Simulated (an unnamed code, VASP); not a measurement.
This is a calculation of GaSb for the unnamed code.

The input input.yaml:

```yaml
crystal:
  lattice:
    - [-1.555901, 2.675003, 2.893313]
    - [1.555901, -2.675003, 2.893313]
    - [1.555901, 2.675003, -2.893313]
  atoms:
    - { symbol: Sb, position: [0.5, 0.5, 0.0] }
    - { symbol: Ga, position: [0.0, 0.0, 0.0] }
kpoints:
  mp_grid: { grid: [10, 10, 10] }
scf:
  occupations: { method: fermi_dirac, width: 0.05 }
hamiltonian:
  xc: pbe
  pseudopotentials: { kind: all_electron, lapw: { basis_error: 0.001 } }
output:
  forces: true
  stress: true
relax:
  f_tol: 0.005
  max_steps: 60
  cell: {}
```

Potentials or basis: all-electron LAPW, scalar-relativistic.

The run is started by

```console
$ dft run input.yaml --threads 1 --pin off --max-ram 3072MiB --backend cpu --events-out ev --progress --plain --runs-dir out
```

Set up the same calculation for VASP 6.6.1. Potentials there: VASP PAW PBE potentials, release 64 (Sb, Ga_d).

As run (the cutoff follows the program's own potentials):

The input INCAR:

```
SYSTEM = GaSb
PREC = Accurate
ENCUT = 600
EDIFF = 1E-6
ISMEAR = -1
SIGMA = 0.05
LREAL = .FALSE.
LASPH = .TRUE.
NELM = 80
ALGO = Normal
ISIF = 3
LWAVE = .FALSE.
LCHARG = .FALSE.
GGA = PE
IBRION = 2
NSW = 80
EDIFFG = -0.005
```

File KPOINTS:

```
regular mesh
0
G
  10 10 10
  0 0 0
```

Contents of POSCAR:

```
GaSb
1.0
   -1.5559010000      2.6750030000      2.8933130000
    1.5559010000     -2.6750030000      2.8933130000
    1.5559010000      2.6750030000     -2.8933130000
Sb Ga
1 1
Direct
    0.5000000000      0.5000000000      0.0000000000
    0.0000000000      0.0000000000      0.0000000000
```

Potentials or basis: VASP PAW PBE potentials, release 64 (Sb, Ga_d).

Command:

```bash
$ cat potpaw_PBE.64/Sb/POTCAR potpaw_PBE.64/Ga_d/POTCAR > POTCAR
$ mpirun -np 1 vasp_std > vasp.out
```

Both were run:

|  | VASP | unnamed code | unnamed code less VASP |
| --- | --- | --- | --- |
| relaxed volume (Å³/atom) | 24.01 | 24.02 | 0.000 |
| relaxed length of the cell vector where the two differ most in proportion (Å) | 4.208 | 4.207 | -0.0013 |

The unnamed code ran all-electron here, and VASP with PAW potentials.

Neither program's run includes spin-orbit coupling.

How long it took:

- unnamed code: 127 s of wall time on 1 thread of an Arm Neoverse V2, started by `dft run input.yaml --threads 1 --pin off --max-ram 3072MiB --backend cpu --events-out ev --progress --plain --runs-dir out`.

Each run was timed once on a host shared with other jobs, which can slow it. The unnamed code's time covers its whole relaxation, of 6 steps. The unnamed code was a development build. These times show the scale of the cost.
